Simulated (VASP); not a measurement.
**Pb: single point with LDA**

Pb:

```
Pb
1.0
     0.00000    2.45036    2.45036
     2.45036    0.00000    2.45036
     2.45036    2.45036    0.00000
Pb
1
Cartesian
  0.0000 0.0000 0.0000
```

```
Program                : VASP 6.6.1
Task                   : single point
Functional             : LDA
Potentials or basis    : VASP PAW LDA potentials, release 64 (Pb_d)
Cutoff                 : 500 eV
k mesh                 : 14 × 14 × 14
Occupations            : fermi-dirac, width 0.05 eV
Spin                   : no spin polarisation
Dipole correction      : no
Further INCAR settings : ALGO = Normal; EDIFF = 1e-06; NBANDS = 13
```

* Pressure: -0.5 GPa
* Band gap on the k mesh: zero (bands 7 and 8 overlap by 9.20 eV)

Levels at points of the mesh, in eV from the Fermi level:
| k point | band 5 | band 6 | band 7 | band 8 | band 9 | band 10 |
| --- | --- | --- | --- | --- | --- | --- |
| (0.00, 0.00, 0.00) | -16.92 | -12.02 | 7.54 | 7.54 | 7.54 | 9.80 |
| (0.50, 0.00, 0.00) | -16.77 | -8.22 | -4.39 | 5.64 | 5.64 | 9.28 |
| (0.50, 0.50, 0.00) | -16.73 | -6.74 | -3.44 | 2.00 | 2.00 | 5.51 |

Run time: 38 s on 1 thread of Intel(R) Xeon(R) Processor (Emerald Rapids), with other jobs on the host, peak memory 0.16 GiB.

Caveat: spin-orbit coupling is left out, which moves the levels of the heavy elements.
